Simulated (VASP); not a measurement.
# Al16Au in VASP: a series of runs

Runs on Al16Au. Level: r2SCAN. Tasks: single point.

Everything below comes from runs of VASP 6.6.1. Logs are shortened: lines on timing, memory, paths and dates and some standing lists are left out, and cuts for length are marked.

## Step 1: The cell of the first run

The cell holds a slab with vacuum, 17 atoms: a = 5.728 Å, b = 5.728 Å, c = 17.075 Å, α = 90.00°, β = 90.00°, γ = 90.00°.

## Step 2: Single point, r2SCAN

File POSCAR:

```
Al16Au
1.0
    5.7275650000      0.0000000000      0.0000000000
    0.0000000000      5.7275650000      0.0000000000
    0.0000000000      0.0000000000     17.0750000000
Al Au
16 1
Direct
    0.2500000000      0.2500000000      0.0585652000
    0.7500000000      0.2500000000      0.0585652000
    0.2500000000      0.7500000000      0.0585652000
    0.7500000000      0.7500000000      0.0585652000
   -0.0026232901      0.0024682466      0.1775276993
    0.5014727478      0.0023929342      0.1774947457
   -0.0025542601      0.4983555599      0.1775114106
    0.5014423065      0.4984059366      0.1775173550
    0.2488555161      0.2506852284      0.2919419847
    0.7489591549      0.2507685424      0.2909495384
    0.2490061990      0.7507351305      0.2862988914
    0.7490034933      0.7508314629      0.2919425702
    0.0117493318     -0.0121602857      0.4095544359
    0.4852227791     -0.0121904302      0.4094982929
    0.0117214295      0.5142809352      0.4094662345
    0.4851197386      0.5144920036      0.4094419141
    0.7480842051      0.2513587137      0.4876502418
```

File INCAR.step1:

```
PREC     = Accurate       # precision mode
ENCUT    = 520            # plane-wave cutoff, eV
ISMEAR   = 0              # smearing method
SIGMA    = 0.05           # smearing width, eV
LREAL    = Auto         
LASPH    = True           # aspherical terms in the spheres
NELM     = 100            # most SCF steps
NBANDS   = 44             # bands
GGA      = PE             # functional
ALGO     = Normal         # electronic algorithm
EDIFF    = 1E-4           # SCF threshold, eV
LWAVE    = True           # write WAVECAR
LCHARG   = False          # write CHGCAR
```

File INCAR.step2:

```
PREC     = Accurate       # precision mode
ENCUT    = 520            # plane-wave cutoff, eV
EDIFF    = 1E-6           # SCF threshold, eV
ISMEAR   = 0              # smearing method
SIGMA    = 0.05           # smearing width, eV
LREAL    = Auto         
LASPH    = True           # aspherical terms in the spheres
NELM     = 100            # most SCF steps
ALGO     = Normal         # electronic algorithm
ISIF     = 2              # what is computed and relaxed
LWAVE    = False          # write WAVECAR
LCHARG   = False          # write CHGCAR
METAGGA  = R2SCAN         # meta-GGA
LMIXTAU  = True         
NBANDS   = 44             # bands
ISTART   = 1
```

File KPOINTS:

```
regular mesh
0
Gamma
  4 4 1
```

Potentials or basis: VASP PAW PBE potentials, release 64 (Al, Au).

The run is started by

```bash
cat potpaw_PBE.64/Al/POTCAR potpaw_PBE.64/Au/POTCAR > POTCAR
cp INCAR.step1 INCAR
mpirun -np 1 vasp_std > vasp.out
cp INCAR.step2 INCAR
mpirun -np 1 vasp_std > vasp.out
```

OUTCAR:

```text
PREC = Accurate
   ENCUT = 520
   EDIFF = 1E-6
   ISMEAR = 0
   LREAL = Auto
   LASPH = True
   NELM = 100
   ISIF = 2
   METAGGA = R2SCAN
   ISTART = 1

 ion  position               nearest neighbor table
   1  0.250  0.250  0.059-   2 2.86   3 2.86   3 2.86   2 2.86   6 2.87   8 2.87   5 2.87   7 2.87

   2  0.750  0.250  0.059-   5 2.85   7 2.86   6 2.86   8 2.86   1 2.86   4 2.86   4 2.86   1 2.86

   3  0.250  0.750  0.059-   1 2.86   4 2.86   1 2.86   4 2.86   8 2.88   6 2.88   7 2.88   5 2.88

   4  0.750  0.750  0.059-   2 2.86   3 2.86   2 2.86   3 2.86   7 2.87   5 2.87   8 2.87   6 2.87

   5  0.997  0.002  0.178-  11 2.76  10 2.79   9 2.81  12 2.81   7 2.84   6 2.84   2 2.85   4 2.87
                             1 2.87   3 2.88   6 2.89   7 2.89
   6  0.501  0.002  0.177-  11 2.76  10 2.79  12 2.81   9 2.82   5 2.84   8 2.84   2 2.86   1 2.87
                             4 2.87   3 2.88   8 2.89   5 2.89
   7  0.997  0.498  0.178-  11 2.76  10 2.79   9 2.81  12 2.82   5 2.84   8 2.84   2 2.86   4 2.87
                             1 2.87   3 2.88   8 2.89   5 2.89
   8  0.501  0.498  0.178-  11 2.76  10 2.79  12 2.81   9 2.81   7 2.84   6 2.84   2 2.86   1 2.87
                             4 2.87   3 2.88   6 2.89   7 2.89
   9  0.249  0.251  0.292-   7 2.81   5 2.81   8 2.81   6 2.82  14 2.85  16 2.85  13 2.85  15 2.86
                            10 2.86  10 2.86  11 2.87  11 2.87
  10  0.749  0.251  0.291-   8 2.79   6 2.79   7 2.79   5 2.79   9 2.86  12 2.86  12 2.86   9 2.86
                            13 2.94  15 2.94  14 2.94  16 2.94  17 3.36
  11  0.249  0.751  0.286-   5 2.76   7 2.76   6 2.76   8 2.76  16 2.84  14 2.85  15 2.85  13 2.85
                             9 2.87  12 2.87  12 2.87   9 2.87
  12  0.749  0.751  0.292-   6 2.81   5 2.81   8 2.81   7 2.82  15 2.85  13 2.85  16 2.85  14 2.86
                            10 2.86  10 2.86  11 2.87  11 2.87
  13  0.012  0.988  0.410-  17 2.52  14 2.71  15 2.71  11 2.85  12 2.85   9 2.85  10 2.94  15 3.02
                            14 3.02
  14  0.485  0.988  0.409-  17 2.52  16 2.71  13 2.71  11 2.85   9 2.85  12 2.86  10 2.94  13 3.02
                            16 3.02
  15  0.012  0.514  0.409-  17 2.52  16 2.71  13 2.71  11 2.85  12 2.85   9 2.86  10 2.94  13 3.02
                            16 3.02
  16  0.485  0.514  0.409-  17 2.51  14 2.71  15 2.71  11 2.84   9 2.85  12 2.85  10 2.94  15 3.02
                            14 3.02
  17  0.748  0.251  0.488-  16 2.51  14 2.52  15 2.52  13 2.52  10 3.36

  LATTYP: Found a simple tetragonal cell.
 ALAT       =     5.7275650000
 C/A-ratio  =     2.9811970707

  Lattice vectors:

 A1 = (   5.7275650000,   0.0000000000,   0.0000000000)
 A2 = (   0.0000000000,   5.7275650000,   0.0000000000)
 A3 = (   0.0000000000,   0.0000000000,  17.0750000000)

Analysis of symmetry for initial positions (statically):
=====================================================================
 Subroutine PRICEL returns:
 Original cell was already a primitive cell.

 Routine SETGRP: Setting up the symmetry group for a
 simple tetragonal supercell.

 Subroutine GETGRP returns: Found  1 space group operations
 (whereof  1 operations were pure point group operations)
 out of a pool of 16 trial point group operations.

The static configuration has the point symmetry C_1 .

Analysis of symmetry for dynamics (positions and initial velocities):
=====================================================================
 Subroutine PRICEL returns:
 Original cell was already a primitive cell.

 Routine SETGRP: Setting up the symmetry group for a
 simple tetragonal supercell.

 Subroutine GETGRP returns: Found  1 space group operations
 (whereof  1 operations were pure point group operations)
 out of a pool of 16 trial point group operations.

The dynamic configuration has the point symmetry C_1 .

 Subroutine INISYM returns: Found  1 space group operations
 (whereof  1 operations are pure point group operations),
 and found     1 'primitive' translations

----------------------------------------------------------------------------------------

                                     Primitive cell

  volume of cell :     560.1454

  direct lattice vectors                    reciprocal lattice vectors
     5.727565000  0.000000000  0.000000000     0.174594265  0.000000000  0.000000000
     0.000000000  5.727565000  0.000000000     0.000000000  0.174594265  0.000000000
     0.000000000  0.000000000 17.075000000     0.000000000  0.000000000  0.058565154

  length of vectors
     5.727565000  5.727565000 17.075000000     0.174594265  0.174594265  0.058565154
[... 51 lines left out ...]
     0.043648566  0.000000000  0.000000000     0.250000000  0.000000000  0.000000000
     0.000000000  0.043648566  0.000000000     0.000000000  0.250000000  0.000000000
     0.000000000  0.000000000  0.058565154     0.000000000  0.000000000  1.000000000

  Length of vectors
     0.043648566  0.043648566  0.058565154

  Shift w.r.t. Gamma in fractional coordinates (k-lattice)
     0.000000000  0.000000000  0.000000000

 Subroutine IBZKPT returns following result:
 ===========================================

 Found     10 irreducible k-points:

 Following reciprocal coordinates:
            Coordinates               Weight
  0.000000  0.000000  0.000000      1.000000
  0.250000  0.000000  0.000000      2.000000
  0.000000  0.250000  0.000000      2.000000
  0.500000  0.000000  0.000000      1.000000
  0.000000  0.500000  0.000000      1.000000
  0.250000  0.250000  0.000000      2.000000
 -0.250000  0.250000  0.000000      2.000000
  0.500000  0.250000  0.000000      2.000000
 -0.250000  0.500000  0.000000      2.000000
  0.500000  0.500000  0.000000      1.000000
   k-points           NKPTS =     10   k-points in BZ     NKDIM =     10   number of bands    NBANDS=     44
   number of dos      NEDOS =    301   number of ions     NIONS =     17
   total plane-waves  NPLWV = 294912
   dimension x,y,z NGX =    48 NGY =   48 NGZ =  128
   dimension x,y,z NGXF=    96 NGYF=   96 NGZF=  256
   ions per type =              16   1
   NGX,Y,Z   is equivalent  to a cutoff of  13.93, 13.93, 12.46 a.u.
   NGXF,Y,Z  is equivalent  to a cutoff of  27.86, 27.86, 24.92 a.u.
 SYSTEM =  unknown system
   PREC   = accura    normal or accurate (medium, high low for compatibility)
   ISTART =      1    job   : 0-new  1-cont  2-samecut
   ICHARG =      0    charge: 1-file 2-atom 10-const
   ISPIN  =      1    spin polarized calculation?
   LNONCOLLINEAR =      F non collinear calculations
   LSORBIT =      F    spin-orbit coupling
   LASPH  =      T    aspherical Exc in radial PAW
   ENCUT  =  520.0 eV  38.22 Ry    6.18 a.u.  10.65 10.65 31.75*2*pi/ulx,y,z
   NELM   =    100;   NELMIN=  2; NELMDL=  0     # of ELM steps
   EDIFF  = 0.1E-05   stopping-criterion for ELM
   LREAL  =      T    real-space projection
   EDIFFG = 0.1E-04   stopping-criterion for IOM
   NSW    =      0    number of steps for IOM
   IBRION =     -1    ionic relax: 0-MD 1-quasi-New 2-CG
   NFREE  =      0    steps in history (QN), initial steepest desc. (CG)
   ISIF   =      2    stress and relaxation
   ISYM   =      2    0-nonsym 1-usesym 2-fastsym
   POTIM  = 0.5000    time-step for ionic-motion
   TEBEG  =    0.0;   TEEND  =   0.0 temperature during run
   PSTRESS=    0.0 pullay stress
   NELECT =      59.0000    total number of electrons
   NUPDOWN=      -1.0000    fix difference up-down
   EMIN   =  10.00;   EMAX   =-10.00  energy-range for DOS
   EFERMI =   0.00;   METHOD = LEGACY
   ISMEAR =     0;   SIGMA  =   0.05  broadening in eV -4-tet -1-fermi 0-gaus
   EFERMI_NEDOS =   21; number of points for ismear=-14 and -15
   IALGO  =     38    algorithm
   IMIX   =      4    mixing-type and parameters
     AMIX     =   0.40;   BMIX     =  1.00
     AMIX_MAG =   1.60;   BMIX_MAG =  1.00
  volume/ion in A,a.u.               =      32.95       222.36
  Fermi-wavevector in a.u.,A,eV,Ry     =   0.773141  1.461024  8.132837  0.597747
  Thomas-Fermi vector in A             =   1.874922
   LORBIT       =      0    0 simple, 1 ext, 2 COOP (PROOUT), +10 PAW based schemes
   METAGGA = R2SCAN    functional components
   LHFCALC =     F    Hartree Fock is set to
   AEXX    =    0.0000 exact exchange contribution
   IVDW    =     0    specifies the selected vdW correction
   LEPSILON=     F    determine dielectric tensor
   LRPA    =     F    only Hartree local field effects (RPA)
 non-spin polarized calculation
 Gauss-broadening in eV      SIGMA  =   0.05
  energy-cutoff  :      520.00
  volume of cell :      560.15
 maximum number of plane-waves:     15106
 NGX is ok and might be reduce to    48

 number of electron      59.0000002 magnetization

 Free energy of the ion-electron system (eV)
  ---------------------------------------------------
  ext. energy  EPLUGINS =         0.00000000
  ---------------------------------------------------
  free energy    TOTEN  =      -154.36462523 eV

  energy without entropy =     -154.35779448  energy(sigma->0) =     -154.36120986

 E-fermi :   1.9488     XC(G=0):  -6.5510

 val. band max:        1.9225408220   @ k =   0.2500   0.2500   0.0000
 cond. band min:       2.0276353953   @ k =   0.5000   0.5000   0.0000
 fundamental gap:      0.1050945733
 Fermi energy:         1.9487532843

 k-point     1 :       0.0000    0.0000    0.0000
  band No.  band energies     occupation
      1      -9.5173      2.00000
      2      -8.0682      2.00000
      3      -5.9924      2.00000
      4      -4.9409      2.00000
      5      -4.9279      2.00000
      6      -4.9276      2.00000
[... 429 lines left out ...]
     40       4.5458      0.00000
     41       4.5463      0.00000
 [bands above 41 left out]

------------------------ aborting loop because EDIFF is reached ----------------------------------------

  FORCE on cell =-STRESS in cart. coord.  units (eV):
  Direction    XX          YY          ZZ          XY          YZ          ZX
  --------------------------------------------------------------------------------------
  -------------------------------------------------------------------------------------
  Total       -7.2624459     -7.2591204     -0.4011530      0.0033057     -0.0552203      0.0784053
  in kB      -20.7726894    -20.7631775     -1.1474133      0.0094553     -0.1579461      0.2242617
  external PRESSURE =     -14.2277601 kB  Pullay stress =       0.0000000 kB

 VOLUME and BASIS-vectors are now :
 -----------------------------------------------------------------------------
  energy-cutoff  :      520.00
  volume of cell :      560.15
      direct lattice vectors                 reciprocal lattice vectors
     5.727565000  0.000000000  0.000000000     0.174594265  0.000000000  0.000000000
     0.000000000  5.727565000  0.000000000     0.000000000  0.174594265  0.000000000
     0.000000000  0.000000000 17.075000000     0.000000000  0.000000000  0.058565154

 POSITION                                       TOTAL-FORCE (eV/Angst)
 -----------------------------------------------------------------------------------
      1.43189      1.43189      1.00000        -0.003770      0.003527      0.032597
      4.29567      1.43189      1.00000        -0.004061      0.003100      0.009212
      1.43189      4.29567      1.00000        -0.003899      0.002763      0.018989
      4.29567      4.29567      1.00000        -0.004767      0.002550      0.032635
      5.71254      0.01414      3.03129         0.001512     -0.002326     -0.006739
      2.87222      0.01371      3.03072        -0.002086     -0.000802     -0.005374
[... 9 lines left out ...]
      2.77855      2.94679      6.99122         0.005282     -0.005707      0.000361
      4.28470      1.43967      8.32663         0.008984     -0.005142     -0.019282
 -----------------------------------------------------------------------------------
    total drift:                                0.015127     -0.011348      0.001143

  FREE ENERGIE OF THE ION-ELECTRON SYSTEM (eV)
  ---------------------------------------------------
  free  energy   TOTEN  =      -154.3646252272 eV

  energy  without entropy=     -154.3577944829  energy(sigma->0) =     -154.36120986
```

Wall time 52 min (1 thread of Intel Xeon Platinum 8259CL at 2.50GHz (Skylake/Cascade Lake), shared host); peak memory 0.75 GiB.

What came out:

- Free energy: -154.3646 eV
- Largest force: 0.033 eV/Å
- Band gap on the k mesh: zero (an odd number of electrons rules out a gap without spin polarisation)

Forces in eV/Å, atoms in the order of the input:
```
Al  -0.004  0.004  0.033
Al  -0.004  0.003  0.009
Al  -0.004  0.003  0.019
Al  -0.005  0.003  0.033
Al   0.002 -0.002 -0.007
Al  -0.002 -0.001 -0.005
Al   0.001  0.002 -0.007
Al  -0.001  0.001 -0.007
Al   0.006 -0.001 -0.008
Al   0.000 -0.002 -0.014
Al   0.002 -0.001 -0.014
Al   0.002 -0.003 -0.008
Al  -0.007  0.006 -0.002
Al   0.004  0.004 -0.002
Al  -0.004 -0.004 -0.001
Al   0.005 -0.006  0.000
Au   0.009 -0.005 -0.019
```

Caveat: there is no dipole correction, which matters where the two faces differ; the PAW data sets were made with another functional, which shifts forces and pressure a little; spin-orbit coupling is left out, which moves the levels of the heavy elements.

## Step 3: Single point, r2SCAN

File POSCAR:

```
Al16Au
1.0
    5.7275650000      0.0000000000      0.0000000000
    0.0000000000      5.7275650000      0.0000000000
    0.0000000000      0.0000000000     17.0750000000
Al Au
16 1
Direct
    0.2499999564      0.2499999564      0.0585652123
    0.7500000436      0.2499999564      0.0585652123
    0.2499999564      0.7500000436      0.0585652123
    0.7500000436      0.7500000436      0.0585652123
   -0.0026232788      0.0024682391      0.1775276720
    0.5014727899      0.0023929890      0.1774947584
   -0.0025543141      0.4983555839      0.1775113909
    0.5014422359      0.4984058671      0.1775173646
    0.2488554909      0.2506852388      0.2919419619
    0.7489591126      0.2507685203      0.2909495168
    0.2490061658      0.7507350855      0.2862989165
    0.7490034596      0.7508314615      0.2919425476
    0.0117493210     -0.0121603159      0.4095544363
    0.4852227779     -0.0121903462      0.4094982723
    0.0117213860      0.5142810252      0.4094662372
    0.4851197673      0.5144919351      0.4094419327
    0.7480842208      0.2513586489      0.4876502489
```

File INCAR.step1:

```
SYSTEM = Al16Au
ALGO = Normal ; EDIFF = 1E-4
ENCUT = 520 ; GGA = PE
ISMEAR = 0 ; LASPH = .TRUE.
LCHARG = .FALSE. ; LREAL = Auto
LWAVE = .TRUE. ; NBANDS = 44
NELM = 80 ; PREC = Accurate
SIGMA = 0.05
```

File INCAR.step2:

```
SYSTEM = Al16Au
ALGO = Normal ; EDIFF = 1E-7
ENCUT = 520 ; ISIF = 2
ISMEAR = 0 ; ISTART = 1
LASPH = .TRUE. ; LCHARG = .FALSE.
LMIXTAU = .TRUE. ; LREAL = Auto
LWAVE = .FALSE. ; METAGGA = R2SCAN
NBANDS = 44 ; NELM = 80
PREC = Accurate ; SIGMA = 0.05
```

File KPOINTS:

```
k-points
0
G
  4 4 1
  0 0 0
```

Potentials or basis: VASP PAW PBE potentials, release 64 (Al, Au).

The run is started by

```bash
cat potpaw_PBE.64/Al/POTCAR potpaw_PBE.64/Au/POTCAR > POTCAR
cp INCAR.step1 INCAR
mpirun -np 1 vasp_std > vasp.out
cp INCAR.step2 INCAR
mpirun -np 1 vasp_std > vasp.out
```

It took 62 min on 1 thread of Intel Xeon Platinum 8259CL at 2.50GHz (Skylake/Cascade Lake), shared host; peak memory 0.76 GiB.

Results (log left out):

* Free energy: -154.3646 eV
* Largest force: 0.033 eV/Å
* Band gap on the k mesh: zero (an odd number of electrons rules out a gap without spin polarisation)

Forces in eV/Å, atoms in the order of the input:
```
Al  -0.004  0.004  0.033
Al  -0.004  0.003  0.009
Al  -0.004  0.003  0.019
Al  -0.005  0.003  0.033
Al   0.002 -0.002 -0.007
Al  -0.002 -0.001 -0.005
Al   0.001  0.002 -0.007
Al  -0.001  0.001 -0.007
Al   0.006 -0.001 -0.008
Al   0.000 -0.002 -0.014
Al   0.002 -0.001 -0.014
Al   0.002 -0.003 -0.008
Al  -0.007  0.006 -0.002
Al   0.004  0.004 -0.002
Al  -0.004 -0.004 -0.001
Al   0.005 -0.006  0.000
Au   0.009 -0.005 -0.019
```

Levels at points of the mesh, in eV from the Fermi level:
| k point | band 27 | band 28 | band 29 | band 30 | band 31 | band 32 |
| --- | --- | --- | --- | --- | --- | --- |
| (0.00, 0.00, 0.00) | -1.25 | -1.25 | -0.68 | -0.22 | -0.22 | 0.25 |
| (0.50, 0.00, 0.00) | -1.23 | -1.02 | -1.01 | 0.43 | 0.51 | 0.75 |
| (0.00, 0.50, 0.00) | -1.23 | -1.02 | -1.01 | 0.43 | 0.51 | 0.75 |
| (0.50, 0.50, 0.00) | -0.15 | -0.15 | 0.08 | 0.70 | 0.90 | 0.90 |

Caveat: there is no dipole correction, which matters where the two faces differ; the PAW data sets were made with another functional, which shifts forces and pressure a little; spin-orbit coupling is left out, which moves the levels of the heavy elements.

The gap in the log of VASP goes by the Fermi energy; the results here count the filled bands.